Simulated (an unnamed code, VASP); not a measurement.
## One calculation of TiC, two programs

```xyz
2
Lattice="0.0000 2.2845 1.9418 2.2845 0.0000 1.9418 2.2845 2.2845 0.0000" Properties=species:S:1:pos:R:3 pbc="T T T"
Ti    0.0000    0.0000    0.0000
C     2.2845    2.2845    1.9418
```

Alike in both runs: task single point; functional r2SCAN; k mesh 26 × 26 × 26; occupations gaussian, width 0.15 eV; no spin polarisation.

|  | VASP | unnamed code |
| --- | --- | --- |
| version | VASP 6.6.1 | unnamed code |
| potentials or method | VASP PAW PBE potentials, release 64 (Ti_sv, C) | scalar-relativistic, plane waves, PAW |
| plane-wave cutoff (eV) | 520 | 500 |
| valence electrons in the cell | 16 | 16 |

```csv
,VASP,unnamed code,unnamed code less VASP
gap on the k mesh at the Fermi level (eV),none,none,-
pressure (GPa),14.1,13.3,-0.87
"traceless stress, the component that is largest in VASP (GPa)",59.90,59.41,-0.491
```

VASP's potentials were made for PBE, not for r2SCAN. A gap of «none» marks a metal or a gap that the smearing closes.

Cost of the runs:

- unnamed code: 117 s of wall time on 1 thread of an Intel Xeon at 2.5 GHz (Skylake/Cascade Lake), started by `dft run input.yaml --threads 1 --pin off --max-ram 2560MiB --backend cpu --events-out ev --progress --plain --runs-dir out`.

Each run was timed once on a shared host, so it is rough. A run may also have computed things that aren't shown. The unnamed code was a development build.
